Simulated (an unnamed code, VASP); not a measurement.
# One calculation of LiOs2, two programs

```
Li Os
1.0
    -1.36643    1.88937    3.88998
     1.36643   -1.88937    3.88998
     1.36643    1.88937   -3.88998
Li Os
1 2
Direct
  0.00000 0.00000 0.00000
  0.67380 0.67380 0.00000
  0.32620 0.32620 0.00000
```

Change from the starting cell: the structure that the rattled cell fell into.

Alike in both runs: functional PBE; k mesh 8 × 8 × 8; occupations gaussian, width 0.1 eV; no spin polarisation.

The unnamed code relaxed the structure, and its values are those at the end. VASP's run is a single point on that final structure, the one shown.

```csv
,VASP,unnamed code
version,VASP 6.6.1,unnamed code
potentials or method,"VASP PAW PBE potentials, release 64 (Li_sv, Os)","scalar-relativistic, plane waves, PAW"
plane-wave cutoff (eV),520,420
valence electrons in the cell,19,35
```

VASP gave:

```
gap on the k mesh at the Fermi level (eV) : none
rms of the force components (eV/Å)        : 0.012
```

Which values does the unnamed code return?

gap on the k mesh at the Fermi level (eV): none; rms of the force components (eV/Å): 0.001.

A gap of «none» marks a metal or a gap that the smearing closes. VASP's potentials hold 19 valence electrons a cell and the unnamed code's 35, so a difference there can come from the potentials and not from the codes.

Spin-orbit coupling is off throughout. Noted on VASP's run: the cutoff is under 1.25 times that of the potentials, so the pressure is a little rough.

Run times:

- unnamed code: 24 s of wall time on 1 thread of an AMD EPYC 7B13 (Zen 3), started by `dft run input.yaml --threads 1 --pin off --max-ram 2560MiB --backend cpu --events-out ev --progress --plain --runs-dir out`.

Each run was timed once on a host shared with other jobs, which can slow it. The unnamed code's time covers its whole relaxation, of 8 steps. The unnamed code was a development build.
